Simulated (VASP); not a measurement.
# Si18CN24 (a cell with a defect) in VASP: further runs

Runs on Si18CN24 (a cell with a defect). Level: PBE. Tasks: single point.

Program: VASP 6.6.1. These are calculated values, not measurements. Logs are shortened: lines on timing, memory, paths and dates and some standing lists are left out, and cuts for length are marked.

### 1 The cell of the first run

The cell holds a defect, 43 atoms: a = 7.663 Å, b = 7.663 Å, c = 8.778 Å, α = 90.00°, β = 90.00°, γ = 120.00°.

### 2 Single point, PBE

INCAR reads:

```
SYSTEM = Si18CN24
ALGO     = Normal         ! electronic algorithm
EDIFF    = 1E-6           ! SCF threshold, eV
ENCUT    = 520            ! plane-wave cutoff, eV
GGA      = PE             ! functional
ISIF     = 2              ! what is computed and relaxed
ISMEAR   = -1             ! smearing method
LASPH    = .True.         ! aspherical terms in the spheres
LCHARG   = .False.        ! write CHGCAR
LREAL    = Auto         
LWAVE    = .False.        ! write WAVECAR
NBANDS   = 125            ! bands
NELM     = 60             ! most SCF steps
PREC     = Accurate       ! precision mode
SIGMA    = 0.01           ! smearing width, eV
```

KPOINTS reads:

```
Automatic mesh
0
Gamma
  1 1 1
  0.25 0.25 0.25
```

POSCAR reads:

```
Si18CN24
1.0
    7.6633883300      0.0000000000      0.0000000000
   -3.8316941700      6.6366889800      0.0000000000
    0.0000000000      0.0000000000      8.7784169900
Si N C
18 24 1
Direct
    0.2339903636      0.8269772799      0.2461558846
    0.4031428213      0.2322471348      0.0830751149
    0.8213167104      0.5922403493      0.0855525547
    0.1719150553      0.4065665889      0.2499844793
    0.5932018233      0.7696691853      0.2508770092
    0.7652215829      0.1741311072      0.0837244347
    0.2402455604      0.8376678517      0.5709525995
    0.4074929402      0.2366547543      0.4151442116
    0.8230248418      0.5942741948      0.4133754416
    0.1740146201      0.4094871717      0.5831289407
    0.5902833042      0.7693521597      0.5851749815
    0.7661480174      0.1743251798      0.4173832257
    0.2249745789      0.8227453503      0.9192294020
    0.4103941119      0.2439525198      0.7494751055
    0.8313760493      0.6159417764      0.7532785248
    0.1712087105      0.4071519711      0.9169240888
    0.5880550520      0.7679681864      0.9180255403
    0.7675004646      0.1792298846      0.7506050359
    0.3325575531      0.6665849512      0.2490049177
    0.6626579711      0.3321826602      0.0859336029
    0.9697911579      0.6731352054      0.2499299136
    0.2980183319      0.9716694604      0.0814250452
    0.6668463898      0.6999222073      0.0841897806
    0.3276312444      0.3010948691      0.2494748202
    0.0276629195      0.3309297764      0.0836670212
    0.7014179616      0.0306559492      0.2503752103
    0.3315776363      0.6713526901      0.5803423335
    0.6675996754      0.3362007782      0.4163668694
    0.9701326790      0.6588695075      0.5824376999
    0.3178038093      0.9778110771      0.4062980836
    0.6708824217      0.7031601170      0.4185179406
    0.3355310074      0.3091088050      0.5814617836
    0.0289579803      0.3323324336      0.4172030110
    0.6946996028      0.0313584079      0.5849910076
    0.3288837630      0.6680543586      0.9184024875
    0.6677911061      0.3395269850      0.7518992328
    0.9658128445      0.6654379938      0.9228139890
    0.2825885450      0.9668852977      0.7484967970
    0.6439395109      0.6830188990      0.7522346008
    0.3255715414      0.2996040655      0.9171829054
    0.0302715877      0.3337129413      0.7496425617
    0.6972196723      0.0304638353      0.9162810344
    0.0342140975     -0.0998482831      0.6527297583
```

Potentials or basis: VASP PAW PBE potentials, release 64 (Si, N, C).

Command:

```
cat potpaw_PBE.64/Si/POTCAR potpaw_PBE.64/N/POTCAR potpaw_PBE.64/C/POTCAR > POTCAR
mpirun -np 1 vasp_std > vasp.out
```

OUTCAR:

```text
SYSTEM = Si18CN24
   EDIFF = 1E-6
   ENCUT = 520
   GGA = PE
   ISIF = 2
   ISMEAR = -1
   LASPH = .True.
   LREAL = Auto
   NELM = 60
   PREC = Accurate

 ion  position               nearest neighbor table
   1  0.234  0.827  0.246-  30 1.73  19 1.74  22 1.74  21 1.76   7 2.85  13 2.87   5 3.00   4 3.01
                             2 3.06   3 3.09   9 3.10   8 3.11
   2  0.403  0.232  0.083-  20 1.74  22 1.74  40 1.75  24 1.75   8 2.92  14 2.93   3 3.01   6 3.02
                             1 3.06   4 3.07  16 3.08  13 3.08
   3  0.821  0.592  0.086-  37 1.72  20 1.74  21 1.75  23 1.75   9 2.88  15 2.92   2 3.01   6 3.01
                            13 3.06   5 3.06   1 3.09  17 3.09
   4  0.172  0.407  0.250-  19 1.74  24 1.74  25 1.75  33 1.75  16 2.92  10 2.92   1 3.01   5 3.03
                             8 3.07   2 3.07  12 3.08   6 3.08
   5  0.593  0.770  0.251-  26 1.74  19 1.74  23 1.75  31 1.76  17 2.92  11 2.93   1 3.00   4 3.03
                             9 3.05   3 3.06  12 3.07   6 3.07
   6  0.765  0.174  0.084-  20 1.74  26 1.75  42 1.75  25 1.75  18 2.92  12 2.93   3 3.01   2 3.02
                             5 3.07  17 3.07  16 3.08   4 3.08
   7  0.240  0.838  0.571-  30 1.72  27 1.74  38 1.79  29 1.83  43 2.00   1 2.85  11 2.98   8 2.99
                            13 3.06  10 3.06   9 3.11  14 3.13
   8  0.407  0.237  0.415-  28 1.74  24 1.74  30 1.75  32 1.75   2 2.92  14 2.94   9 2.99   7 2.99
                            12 3.02   4 3.07  10 3.08   1 3.11
   9  0.823  0.594  0.413-  28 1.72  21 1.73  31 1.74  29 1.78   3 2.88  15 2.99   8 2.99  12 3.02
[... 30 lines left out ...]
  30  0.318  0.978  0.406-   7 1.72   1 1.73   8 1.75
  31  0.671  0.703  0.419-   9 1.74   5 1.76  11 1.76
  32  0.336  0.309  0.581-  14 1.74   8 1.75  10 1.75
  33  0.029  0.332  0.417-  10 1.75   4 1.75  12 1.76
  34  0.695  0.031  0.585-  12 1.75  11 1.75  18 1.75
  35  0.329  0.668  0.918-  13 1.73  17 1.74  16 1.74
  36  0.668  0.340  0.752-  14 1.73  18 1.74  15 1.84
  37  0.966  0.665  0.923-   3 1.72  13 1.73  15 1.74
  38  0.283  0.967  0.748-  13 1.78   7 1.79  14 1.84  43 1.90
  39  0.644  0.683  0.752-  17 1.73  11 1.74  15 1.75
  40  0.326  0.300  0.917-   2 1.75  14 1.75  16 1.75
  41  0.030  0.334  0.750-  16 1.74  10 1.75  18 1.75
  42  0.697  0.030  0.916-  17 1.75   6 1.75  18 1.76
  43  0.034  0.900  0.653-  29 1.77  38 1.90   7 2.00  15 2.13

  LATTYP: Found a hexagonal cell.
 ALAT       =     7.6633883300
 C/A-ratio  =     1.1455007383

  Lattice vectors:

 A1 = (   7.6633883300,   0.0000000000,   0.0000000000)
 A2 = (  -3.8316941700,   6.6366889800,   0.0000000000)
 A3 = (   0.0000000000,   0.0000000000,   8.7784169900)

Analysis of symmetry for initial positions (statically):
=====================================================================
 Subroutine PRICEL returns:
 Original cell was already a primitive cell.

 Routine SETGRP: Setting up the symmetry group for a
 hexagonal supercell.

 Subroutine GETGRP returns: Found  1 space group operations
 (whereof  1 operations were pure point group operations)
 out of a pool of 24 trial point group operations.

The static configuration has the point symmetry C_1 .

Analysis of symmetry for dynamics (positions and initial velocities):
=====================================================================
 Subroutine PRICEL returns:
 Original cell was already a primitive cell.

 Routine SETGRP: Setting up the symmetry group for a
 hexagonal supercell.

 Subroutine GETGRP returns: Found  1 space group operations
 (whereof  1 operations were pure point group operations)
 out of a pool of 24 trial point group operations.

The dynamic configuration has the point symmetry C_1 .

 Subroutine INISYM returns: Found  1 space group operations
 (whereof  1 operations are pure point group operations),
 and found     1 'primitive' translations

----------------------------------------------------------------------------------------

                                     Primitive cell

  volume of cell :     446.4661

  direct lattice vectors                    reciprocal lattice vectors
     7.663388330  0.000000000  0.000000000     0.130490582  0.075338772  0.000000000
    -3.831694170  6.636688980  0.000000000     0.000000000  0.150677545  0.000000000
     0.000000000  0.000000000  8.778416990     0.000000000  0.000000000  0.113915755

  length of vectors
     7.663388330  7.663388339  8.778416990     0.150677545  0.150677545  0.113915755

  position of ions in fractional coordinates (direct lattice)
[... 93 lines left out ...]

Automatic generation of k-mesh.
 Grid dimensions read from file:
 generate k-points for:    1    1    1

 Generating k-lattice:

  Cartesian coordinates                     Fractional coordinates (reciprocal lattice)
     0.130490582  0.075338772  0.000000000     1.000000000  0.000000000  0.000000000
     0.000000000  0.150677545  0.000000000     0.000000000  1.000000000  0.000000000
     0.000000000  0.000000000  0.113915755     0.000000000  0.000000000  1.000000000

  Length of vectors
     0.150677545  0.150677545  0.113915755

  Shift w.r.t. Gamma in fractional coordinates (k-lattice)
     0.250000000  0.250000000  0.250000000

 Subroutine IBZKPT returns following result:
 ===========================================

 Found      6 irreducible k-points:

 Following reciprocal coordinates:
            Coordinates               Weight
  0.250000  0.250000  0.250000      2.000000
 -0.250000  0.500000  0.250000      2.000000
  0.500000  0.250000  0.250000      2.000000
 -0.250000 -0.250000  0.250000      2.000000
  0.250000  0.500000  0.250000      2.000000
  0.500000 -0.250000  0.250000      2.000000
   k-points           NKPTS =      6   k-points in BZ     NKDIM =      6   number of bands    NBANDS=    125
   number of dos      NEDOS =    301   number of ions     NIONS =     43
   total plane-waves  NPLWV = 252000
   dimension x,y,z NGX =    60 NGY =   60 NGZ =   70
   dimension x,y,z NGXF=   120 NGYF=  120 NGZF=  140
   ions per type =              18  24   1
   NGX,Y,Z   is equivalent  to a cutoff of  13.02, 13.02, 13.26 a.u.
   NGXF,Y,Z  is equivalent  to a cutoff of  26.03, 26.03, 26.51 a.u.
 SYSTEM =  Si18CN24
   PREC   = accura    normal or accurate (medium, high low for compatibility)
   ISTART =      0    job   : 0-new  1-cont  2-samecut
   ICHARG =      2    charge: 1-file 2-atom 10-const
   ISPIN  =      1    spin polarized calculation?
   LNONCOLLINEAR =      F non collinear calculations
   LSORBIT =      F    spin-orbit coupling
   LASPH  =      T    aspherical Exc in radial PAW
   ENCUT  =  520.0 eV  38.22 Ry    6.18 a.u.  14.25 14.25 16.32*2*pi/ulx,y,z
   NELM   =     60;   NELMIN=  2; NELMDL= -5     # of ELM steps
   EDIFF  = 0.1E-05   stopping-criterion for ELM
   LREAL  =      T    real-space projection
   EDIFFG = 0.1E-04   stopping-criterion for IOM
   NSW    =      0    number of steps for IOM
   IBRION =     -1    ionic relax: 0-MD 1-quasi-New 2-CG
   NFREE  =      0    steps in history (QN), initial steepest desc. (CG)
   ISIF   =      2    stress and relaxation
   ISYM   =      2    0-nonsym 1-usesym 2-fastsym
   POTIM  = 0.5000    time-step for ionic-motion
   TEBEG  =    0.0;   TEEND  =   0.0 temperature during run
   PSTRESS=    0.0 pullay stress
   NELECT =     196.0000    total number of electrons
   NUPDOWN=      -1.0000    fix difference up-down
   EMIN   =  10.00;   EMAX   =-10.00  energy-range for DOS
   EFERMI =   0.00;   METHOD = LEGACY
   ISMEAR =    -1;   SIGMA  =   0.01  broadening in eV -4-tet -1-fermi 0-gaus
   EFERMI_NEDOS =   21; number of points for ismear=-14 and -15
   IALGO  =     38    algorithm
   IMIX   =      4    mixing-type and parameters
     AMIX     =   0.40;   BMIX     =  1.00
     AMIX_MAG =   1.60;   BMIX_MAG =  1.00
  volume/ion in A,a.u.               =      10.38        70.07
  Fermi-wavevector in a.u.,A,eV,Ry     =   1.244221  2.351236 21.062970  1.548085
  Thomas-Fermi vector in A             =   2.378497
   LORBIT       =      0    0 simple, 1 ext, 2 COOP (PROOUT), +10 PAW based schemes
   GGA     = PE    functional components
   LHFCALC =     F    Hartree Fock is set to
   AEXX    =    0.0000 exact exchange contribution
   IVDW    =     0    specifies the selected vdW correction
   LEPSILON=     F    determine dielectric tensor
   LRPA    =     F    only Hartree local field effects (RPA)
 non-spin polarized calculation
  energy-cutoff  :      520.00
  volume of cell :      446.47
 maximum number of plane-waves:     12026
 NGX is ok and might be reduce to    60

 number of electron     195.9999998 magnetization

 Free energy of the ion-electron system (eV)
  ---------------------------------------------------
  ext. energy  EPLUGINS =         0.00000000
  ---------------------------------------------------
  free energy    TOTEN  =      -345.57224631 eV

  energy without entropy =     -345.57224631  energy(sigma->0) =     -345.57224631

 E-fermi :   8.1348     XC(G=0): -10.8557

 val. band max:        7.8359188334   @ k =   0.5000  -0.2500   0.2500
 cond. band min:       9.9504088076   @ k =   0.5000  -0.2500   0.2500
 fundamental gap:      2.1144899741
 Fermi energy:         8.1347551814

 k-point     1 :       0.2500    0.2500    0.2500
  band No.  band energies     occupation
      1     -11.2495      2.00000
      2     -10.8201      2.00000
      3     -10.4146      2.00000
      4     -10.3603      2.00000
      5     -10.0842      2.00000
      6      -9.8051      2.00000
[... 667 lines left out ...]
    109      12.3466      0.00000
    110      12.4742      0.00000
 [bands above 110 left out]

------------------------ aborting loop because EDIFF is reached ----------------------------------------

  FORCE on cell =-STRESS in cart. coord.  units (eV):
  Direction    XX          YY          ZZ          XY          YZ          ZX
  --------------------------------------------------------------------------------------
  -------------------------------------------------------------------------------------
  Total        4.9849641     -1.7040590      6.6587836      0.0311641     -0.9047229     -2.4312339
  in kB       17.8889196     -6.1151442     23.8955470      0.1118348     -3.2466664     -8.7246663
  external PRESSURE =      11.8897741 kB  Pullay stress =       0.0000000 kB

 VOLUME and BASIS-vectors are now :
 -----------------------------------------------------------------------------
  energy-cutoff  :      520.00
  volume of cell :      446.47
      direct lattice vectors                 reciprocal lattice vectors
     7.663388330  0.000000000  0.000000000     0.130490582  0.075338772  0.000000000
    -3.831694170  6.636688980  0.000000000     0.000000000  0.150677545  0.000000000
     0.000000000  0.000000000  8.778416990     0.000000000  0.000000000  0.113915755

 POSITION                                       TOTAL-FORCE (eV/Angst)
 -----------------------------------------------------------------------------------
     -1.37557      5.48839      2.16086        -0.114398     -0.089132      0.007743
      2.19954      1.54135      0.72927        -0.036649      0.104571     -0.017277
      4.02479      3.93051      0.75102         0.009240     -0.043802     -0.016232
     -0.24039      2.69826      2.19447        -0.030216      0.013406     -0.007227
      1.59680      5.10806      2.20230         0.040360     -0.083409      0.006232
      5.19697      1.15565      0.73497         0.088866      0.104331     -0.011432
[... 35 lines left out ...]
      5.22634      0.20218      8.04350        -0.049632      0.087287     -0.017177
     -3.18691      5.97403      5.72993         0.047267     -0.149777      0.459443
 -----------------------------------------------------------------------------------
    total drift:                                0.001357      0.002587      0.003969

  FREE ENERGIE OF THE ION-ELECTRON SYSTEM (eV)
  ---------------------------------------------------
  free  energy   TOTEN  =      -345.5722463097 eV

  energy  without entropy=     -345.5722463097  energy(sigma->0) =     -345.57224631
```

Run time: 7.4 min. Hardware: 1 thread of Intel Xeon 6975P-C (Granite Rapids), shared host; peak memory 0.64 GiB.

Results:

```yaml
Free_energy: -345.5722 eV
Pressure: 1.2 GPa
Largest_force: 0.486 eV/Å
Band_gap_on_the_k_mesh: 2.11 eV
```

Forces on the atoms (eV/Å):
```
Si  -0.114 -0.089  0.008
Si  -0.037  0.105 -0.017
Si   0.009 -0.044 -0.016
Si  -0.030  0.013 -0.007
Si   0.040 -0.083  0.006
Si   0.089  0.104 -0.011
Si  -0.089 -0.211 -0.028
Si  -0.037  0.095 -0.033
Si   0.079 -0.015  0.010
Si  -0.029 -0.008 -0.004
Si   0.031 -0.090 -0.020
Si   0.099  0.104 -0.006
Si  -0.072 -0.076  0.008
Si   0.018  0.106 -0.001
Si   0.061  0.188 -0.056
Si  -0.030  0.009 -0.019
Si   0.018 -0.084 -0.004
Si   0.067  0.159 -0.013
N   -0.019  0.008  0.005
N    0.026  0.003  0.005
N    0.090  0.094 -0.024
N    0.048 -0.086  0.008
N   -0.032  0.017 -0.020
N    0.034 -0.003 -0.010
N   -0.087 -0.106 -0.004
N   -0.044  0.083  0.000
N    0.006 -0.039 -0.018
N    0.032  0.012  0.005
N    0.223  0.005 -0.159
N   -0.123 -0.093  0.035
N    0.000  0.045  0.017
N   -0.012 -0.017 -0.021
N   -0.088 -0.107 -0.027
N   -0.041  0.117 -0.011
N   -0.043 -0.008 -0.013
N    0.056  0.098  0.016
N    0.111  0.061  0.021
N   -0.083 -0.055 -0.042
N   -0.082 -0.032 -0.008
N    0.025 -0.010 -0.012
N   -0.065 -0.108  0.017
N   -0.050  0.087 -0.017
C    0.047 -0.150  0.459
```

Stress tensor (GPa, compression positive):
```
 1.79  0.01 -0.87
 0.01 -0.61 -0.32
-0.87 -0.32  2.39
```

Levels at points of the mesh, in eV from the valence-band top:
```tsv
k point	band 94	band 95	band 96	band 97	band 98	band 99	band 100	band 101	band 102	band 103
(0.25, 0.25, 0.25)	-1.83	-1.66	-1.50	-1.47	-0.06	2.16	3.49	3.62	3.82	3.86
```

[end of part 1 of 2]
